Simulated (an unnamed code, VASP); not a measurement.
## SnO2 in VASP and in the unnamed code

INCAR

```
SYSTEM = SnO2
PREC = Accurate ; ENCUT = 520
EDIFF = 1E-7 ; ISMEAR = 0
SIGMA = 0.05 ; LREAL = .FALSE.
LASPH = .TRUE. ; NELM = 80
ALGO = Normal ; ISIF = 2
LWAVE = .FALSE. ; LCHARG = .TRUE.
GGA = PE ; LELF = .TRUE.
LVHAR = .TRUE. ; NBANDS = 35
```

Contents of KPOINTS:

```
Automatic mesh
0
G
  6 6 8
  0 0 0
```

Contents of POSCAR:

```
SnO2
1.0
    4.7055908175      0.0000000000      0.0000000000
    0.0000000000      4.7056041355      0.0000000000
    0.0000000000      0.0000000000      3.4082594291
Sn O
2 4
Direct
    0.5000000000      0.5000000000      0.5000000000
    0.0000000000      0.0000000000      0.0000000000
    0.2846025975      0.2846604899      0.0000000000
    0.7846025975      0.2153395101      0.5000000000
    0.2153974025      0.7846604899      0.5000000000
    0.7153974025      0.7153395101      0.0000000000
```

Input for the unnamed code:

```yaml
crystal:
  lattice:
    - [4.7055908175, 0.0, 0.0]
    - [0.0, 4.7056041355, 0.0]
    - [0.0, 0.0, 3.4082594291]
  atoms:
    - { symbol: Sn, position: [0.5, 0.5, 0.5] }
    - { symbol: Sn, position: [0.0, 0.0, 0.0] }
    - { symbol: O, position: [0.2846025975, 0.2846604899, 0.0] }
    - { symbol: O, position: [0.7846025975, 0.2153395101, 0.5] }
    - { symbol: O, position: [0.2153974025, 0.7846604899, 0.5] }
    - { symbol: O, position: [0.7153974025, 0.7153395101, 0.0] }
basis:
  ecutwfc: 520.0
kpoints:
  mp_grid: { grid: [6, 6, 8] }
hamiltonian:
  xc: pbe
  pseudopotentials: { kind: paw, paw: { folder: soft_1 } }
scf:
  occupations: { method: gaussian, width: 0.05 }
output:
  forces: true
  stress: true
  eigenvalues: true
```

Alike in both runs: task single point; functional PBE; k mesh 6 × 6 × 8; occupations gaussian, width 0.05 eV; no spin polarisation.

```csv
,VASP,unnamed code
version,VASP 6.6.1,unnamed code
potentials or method,"VASP PAW PBE potentials, release 64 (Sn_d, O)","scalar-relativistic, plane waves, PAW"
plane-wave cutoff (eV),520,520
valence electrons in the cell,52,52
```

|  | VASP | unnamed code | unnamed code less VASP |
| --- | --- | --- | --- |
| gap on the k mesh at the Fermi level (eV) | 0.50 | 0.51 | +0.012 |
| least direct gap on the mesh (eV) | 0.50 | 0.51 | +0.012 |
| pressure (GPa) | 4.9 | 4.4 | -0.48 |
| traceless stress, the component that is largest in VASP (GPa) | -13.93 | -13.72 | +0.202 |
| rms of the force components (eV/Å) | 1.541 | 1.520 | -0.0210 |

Atom by atom the forces differ by 0.021 eV/Å (rms over components). The functional is the same, so the differences come from potentials, cutoffs and numerics.

Cost of the runs:

|  | VASP | unnamed code |
| --- | --- | --- |
| wall time | not given | 2.7 s |
| run on | 1 core | 2 threads |
| processor | Intel Xeon Platinum 8259CL (Skylake/Cascade Lake) | AMD EPYC 9R45 (Zen 5) |
| launch command | `mpirun -np 1 vasp_std > vasp.out` | `dft run input.yaml --threads 2 --pin off --max-ram 4096MiB --backend cpu --events-out ev --progress --plain --runs-dir out` |

Each time is that of a single run on a host shared with other jobs, which can slow it. A time includes anything else that the run computed. The unnamed code was a development build. These times show the scale of the cost.
